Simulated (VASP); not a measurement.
# Sn3C5 (F-43m) in VASP: single point with PBE

Aim: the single point of Sn3C5 with PBE.

All numbers are computed with VASP 6.6.1; they aren't measurements. Logs are shortened: lines on timing, memory, paths and dates and some standing lists are left out, and cuts for length are marked.

## (1) The cell of the first run

The structure is cubic, space group F-43m (No. 216). The conventional cell has a = 9.450 Å, b = 9.450 Å, c = 9.450 Å, α = 90.00°, β = 90.00°, γ = 90.00°. Within 5.1 Å of Sn (site symmetry -43m) lie 16 C at 3.92 to 4.09 Å and 10 Sn at 4.09 to 4.72 Å. Within 2.7 Å of Sn (site symmetry -43m) lie 4 C at 2.05 Å. Within 2.7 Å of Sn (site symmetry -43m) lie 4 C at 2.05 Å. Within 5.1 Å of C (site symmetry -43m) lie 12 C at 3.92 Å and 14 Sn at 4.09 to 4.72 Å. Within 2.7 Å of C (site symmetry 3m) lie 2 Sn at 2.05 Å.

The cell was generated, and may not be a known phase.

## (2) Single point, PBE

INCAR reads:

```
ALGO = Normal
EDIFF = 1E-6
ENCUT = 600
GGA = PE
GGA_COMPAT = False
ISIF = 2
ISMEAR = 0
LASPH = True
LCHARG = True
LELF = True
LREAL = False
LVHAR = True
LWAVE = False
NBANDS = 41
NELM = 120
PREC = Accurate
SIGMA = 0.2
```

KPOINTS reads:

```
k-points
0
Gamma
  3 3 3
```

POSCAR reads:

```
Sn3C5
1.0
    0.0000000000      4.7249858082      4.7249858082
    4.7249858082      0.0000000000      4.7249858082
    4.7249858082      4.7249858082      0.0000000000
Sn C
3 5
Direct
    0.0000000000      0.0000000000      0.0000000000
    0.2500000000      0.2500000000      0.2500000000
    0.5000000000      0.5000000000      0.5000000000
    0.7500000000      0.7500000000      0.7500000000
    0.3750035283      0.3750035283      0.3750035283
    0.3750035283      0.3750035283      0.8749894150
    0.3750035283      0.8749894150      0.3750035283
    0.8749894150      0.3750035283      0.3750035283
```

Potentials or basis: VASP PAW PBE potentials, release 64 (Sn_d, C).

Run with:

```
$ cat potpaw_PBE.64/Sn_d/POTCAR potpaw_PBE.64/C/POTCAR > POTCAR
$ mpirun -np 1 vasp_std > vasp.out
```

OUTCAR:

```text
EDIFF = 1E-6
   ENCUT = 600
   GGA = PE
   ISIF = 2
   ISMEAR = 0
   LASPH = True
   LREAL = False
   NELM = 120
   PREC = Accurate

 ion  position               nearest neighbor table
   1  0.000  0.000  0.000-
   2  0.250  0.250  0.250-   5 2.05   6 2.05   7 2.05   8 2.05
   3  0.500  0.500  0.500-   6 2.05   7 2.05   8 2.05   5 2.05
   4  0.750  0.750  0.750-
   5  0.375  0.375  0.375-   3 2.05   2 2.05
   6  0.375  0.375  0.875-   3 2.05   2 2.05
   7  0.375  0.875  0.375-   3 2.05   2 2.05
   8  0.875  0.375  0.375-   3 2.05   2 2.05

  LATTYP: Found a face centered cubic cell.
 ALAT       =     9.4499716164

  Lattice vectors:

 A1 = (   0.0000000000,   4.7249858082,   4.7249858082)
 A2 = (   4.7249858082,   0.0000000000,   4.7249858082)
 A3 = (   4.7249858082,   4.7249858082,   0.0000000000)

Analysis of symmetry for initial positions (statically):
=====================================================================
 Subroutine PRICEL returns:
 Original cell was already a primitive cell.

 Routine SETGRP: Setting up the symmetry group for a
 face centered cubic supercell.

 Subroutine GETGRP returns: Found 24 space group operations
 (whereof 24 operations were pure point group operations)
 out of a pool of 48 trial point group operations.

The static configuration has the point symmetry T_d .

Analysis of symmetry for dynamics (positions and initial velocities):
=====================================================================
 Subroutine PRICEL returns:
 Original cell was already a primitive cell.

 Routine SETGRP: Setting up the symmetry group for a
 face centered cubic supercell.

 Subroutine GETGRP returns: Found 24 space group operations
 (whereof 24 operations were pure point group operations)
 out of a pool of 48 trial point group operations.

The dynamic configuration has the point symmetry T_d .

 Subroutine INISYM returns: Found 24 space group operations
 (whereof 24 operations are pure point group operations),
 and found     1 'primitive' translations

----------------------------------------------------------------------------------------

                                     Primitive cell

  volume of cell :     210.9753

  direct lattice vectors                    reciprocal lattice vectors
     0.000000000  4.724985808  4.724985808    -0.105820424  0.105820424  0.105820424
     4.724985808  0.000000000  4.724985808     0.105820424 -0.105820424  0.105820424
     4.724985808  4.724985808  0.000000000     0.105820424  0.105820424 -0.105820424

  length of vectors
     6.682139012  6.682139012  6.682139012     0.183286350  0.183286350  0.183286350

  position of ions in fractional coordinates (direct lattice)
     0.000000000  0.000000000  0.000000000
     0.250000000  0.250000000  0.250000000
     0.500000000  0.500000000  0.500000000
     0.750000000  0.750000000  0.750000000
     0.375003528  0.375003528  0.375003528
     0.375003528  0.375003528  0.874989415
     0.375003528  0.874989415  0.375003528
     0.874989415  0.375003528  0.375003528

  ion indices of the primitive-cell ions
   primitive index   ion index
                 1           1
                 2           2
                 3           3
                 4           4
                 5           5
                 6           6
                 7           7
                 8           8

----------------------------------------------------------------------------------------

 KPOINTS: k-points

Automatic generation of k-mesh.
 Grid dimensions read from file:
 generate k-points for:    3    3    3

 Generating k-lattice:

  Cartesian coordinates                     Fractional coordinates (reciprocal lattice)
    -0.035273475  0.035273475  0.035273475     0.333333333  0.000000000  0.000000000
     0.035273475 -0.035273475  0.035273475     0.000000000  0.333333333  0.000000000
     0.035273475  0.035273475 -0.035273475     0.000000000  0.000000000  0.333333333

  Length of vectors
     0.061095450  0.061095450  0.061095450

  Shift w.r.t. Gamma in fractional coordinates (k-lattice)
     0.000000000  0.000000000  0.000000000

 Subroutine IBZKPT returns following result:
 ===========================================

 Found      4 irreducible k-points:

 Following reciprocal coordinates:
            Coordinates               Weight
  0.000000  0.000000  0.000000      1.000000
  0.333333  0.000000  0.000000      8.000000
  0.333333  0.333333  0.000000      6.000000
 -0.333333  0.333333  0.000000     12.000000
   k-points           NKPTS =      4   k-points in BZ     NKDIM =      4   number of bands    NBANDS=     41
   number of dos      NEDOS =    301   number of ions     NIONS =      8
   total plane-waves  NPLWV = 157464
   dimension x,y,z NGX =    54 NGY =   54 NGZ =   54
   dimension x,y,z NGXF=   108 NGYF=  108 NGZF=  108
   ions per type =               3   5
   NGX,Y,Z   is equivalent  to a cutoff of  13.43, 13.43, 13.43 a.u.
   NGXF,Y,Z  is equivalent  to a cutoff of  26.87, 26.87, 26.87 a.u.
 SYSTEM =  unknown system
   PREC   = accura    normal or accurate (medium, high low for compatibility)
   ISTART =      0    job   : 0-new  1-cont  2-samecut
   ICHARG =      2    charge: 1-file 2-atom 10-const
   ISPIN  =      1    spin polarized calculation?
   LNONCOLLINEAR =      F non collinear calculations
   LSORBIT =      F    spin-orbit coupling
   LASPH  =      T    aspherical Exc in radial PAW
   ENCUT  =  600.0 eV  44.10 Ry    6.64 a.u.  13.35 13.35 13.35*2*pi/ulx,y,z
   NELM   =    120;   NELMIN=  2; NELMDL= -5     # of ELM steps
   EDIFF  = 0.1E-05   stopping-criterion for ELM
   LREAL  =      F    real-space projection
   EDIFFG = 0.1E-04   stopping-criterion for IOM
   NSW    =      0    number of steps for IOM
   IBRION =     -1    ionic relax: 0-MD 1-quasi-New 2-CG
   NFREE  =      0    steps in history (QN), initial steepest desc. (CG)
   ISIF   =      2    stress and relaxation
   ISYM   =      2    0-nonsym 1-usesym 2-fastsym
   POTIM  = 0.5000    time-step for ionic-motion
   TEBEG  =    0.0;   TEEND  =   0.0 temperature during run
   PSTRESS=    0.0 pullay stress
   NELECT =      62.0000    total number of electrons
   NUPDOWN=      -1.0000    fix difference up-down
   EMIN   =  10.00;   EMAX   =-10.00  energy-range for DOS
   EFERMI =   0.00;   METHOD = LEGACY
   ISMEAR =     0;   SIGMA  =   0.20  broadening in eV -4-tet -1-fermi 0-gaus
   EFERMI_NEDOS =   21; number of points for ismear=-14 and -15
   IALGO  =     38    algorithm
   IMIX   =      4    mixing-type and parameters
     AMIX     =   0.40;   BMIX     =  1.00
     AMIX_MAG =   1.60;   BMIX_MAG =  1.00
  volume/ion in A,a.u.               =      26.37       177.97
  Fermi-wavevector in a.u.,A,eV,Ry     =   1.088416  2.056808 16.118131  1.184649
  Thomas-Fermi vector in A             =   2.224597
   LORBIT       =      0    0 simple, 1 ext, 2 COOP (PROOUT), +10 PAW based schemes
   GGA     = PE    functional components
   LHFCALC =     F    Hartree Fock is set to
   AEXX    =    0.0000 exact exchange contribution
   IVDW    =     0    specifies the selected vdW correction
   LEPSILON=     F    determine dielectric tensor
   LRPA    =     F    only Hartree local field effects (RPA)
 non-spin polarized calculation
 Gauss-broadening in eV      SIGMA  =   0.20
  energy-cutoff  :      600.00
  volume of cell :      210.98
 maximum number of plane-waves:      7119
 NGX is ok and might be reduce to    54

 number of electron      61.9999996 magnetization

 Free energy of the ion-electron system (eV)
  ---------------------------------------------------
  ext. energy  EPLUGINS =         0.00000000
  ---------------------------------------------------
  free energy    TOTEN  =       -29.75608008 eV

  energy without entropy =      -29.49301565  energy(sigma->0) =      -29.62454786

 E-fermi :   1.7666     XC(G=0):  -8.0855

 val. band max:        1.6413712806   @ k =  -0.3333   0.3333   0.0000
 cond. band min:       1.7987787846   @ k =  -0.3333   0.3333   0.0000
 fundamental gap:      0.1574075040
 Fermi energy:         1.7665908612

 k-point     1 :       0.0000    0.0000    0.0000
  band No.  band energies     occupation
      1     -20.6555      2.00000
      2     -20.6555      2.00000
      3     -20.6555      2.00000
      4     -20.6528      2.00000
      5     -20.6528      2.00000
      6     -19.1788      2.00000
[... 33 lines left out ...]
     40       4.4197      0.00000
     41       7.3550      0.00000

 k-point     2 :       0.3333    0.0000    0.0000
  band No.  band energies     occupation
      1     -20.6555      2.00000
      2     -20.6555      2.00000
      3     -20.6555      2.00000
      4     -20.6528      2.00000
      5     -20.6528      2.00000
      6     -19.1801      2.00000
[... 33 lines left out ...]
     40       5.4662      0.00000
     41       8.0329      0.00000

 k-point     3 :       0.3333    0.3333    0.0000
  band No.  band energies     occupation
      1     -20.6555      2.00000
      2     -20.6555      2.00000
      3     -20.6555      2.00000
      4     -20.6528      2.00000
      5     -20.6528      2.00000
      6     -19.1813      2.00000
[... 33 lines left out ...]
     40       6.2321      0.00000
     41       7.5731      0.00000

 k-point     4 :      -0.3333    0.3333    0.0000
  band No.  band energies     occupation
      1     -20.6555      2.00000
      2     -20.6555      2.00000
      3     -20.6555      2.00000
      4     -20.6528      2.00000
      5     -20.6528      2.00000
      6     -19.1825      2.00000
[... 33 lines left out ...]
     40       6.6143      0.00000
     41       7.8828      0.00000

------------------------ aborting loop because EDIFF is reached ----------------------------------------

  FORCE on cell =-STRESS in cart. coord.  units (eV):
  Direction    XX          YY          ZZ          XY          YZ          ZX
  --------------------------------------------------------------------------------------
  -------------------------------------------------------------------------------------
  Total        0.1363030      0.1363030      0.1363030     -0.0000000      0.0000000     -0.0000000
  in kB        1.0351050      1.0351050      1.0351050     -0.0000000      0.0000000     -0.0000000
  external PRESSURE =       1.0351050 kB  Pullay stress =       0.0000000 kB

 VOLUME and BASIS-vectors are now :
 -----------------------------------------------------------------------------
  energy-cutoff  :      600.00
  volume of cell :      210.98
      direct lattice vectors                 reciprocal lattice vectors
     0.000000000  4.724985808  4.724985808    -0.105820424  0.105820424  0.105820424
     4.724985808  0.000000000  4.724985808     0.105820424 -0.105820424  0.105820424
     4.724985808  4.724985808  0.000000000     0.105820424  0.105820424 -0.105820424

 POSITION                                       TOTAL-FORCE (eV/Angst)
 -----------------------------------------------------------------------------------
      0.00000      0.00000      0.00000        -0.000000     -0.000000     -0.000000
      2.36249      2.36249      2.36249        -0.000000      0.000000     -0.000000
      4.72499      4.72499      4.72499        -0.000000     -0.000000     -0.000000
      7.08748      7.08748      7.08748        -0.000000     -0.000000     -0.000000
      3.54377      3.54377      3.54377         0.016090      0.016090      0.016090
      5.90620      5.90620      3.54377        -0.016090     -0.016090      0.016090
      5.90620      3.54377      5.90620        -0.016090      0.016090     -0.016090
      3.54377      5.90620      5.90620         0.016090     -0.016090     -0.016090
 -----------------------------------------------------------------------------------
    total drift:                                0.000000      0.000000      0.000000

  FREE ENERGIE OF THE ION-ELECTRON SYSTEM (eV)
  ---------------------------------------------------
  free  energy   TOTEN  =       -29.7560800785 eV

  energy  without entropy=      -29.4930156503  energy(sigma->0) =      -29.62454786
```

Wall time 2.3 min (1 thread of Intel Xeon 8481C, shared host); peak memory 0.39 GiB.

Results:

```
Free energy            : -29.7561 eV
Pressure               : 0.1 GPa
Band gap on the k mesh : zero (bands 31 and 32 overlap by 0.31 eV)
```

Caveat: the k points lie up to 0.38 Å⁻¹ apart; semilocal functionals underestimate gaps, and a narrow one can read as zero; spin-orbit coupling is left out, which moves the levels of the heavy elements.

The gap in the log of VASP goes by the Fermi energy; the results here count the filled bands.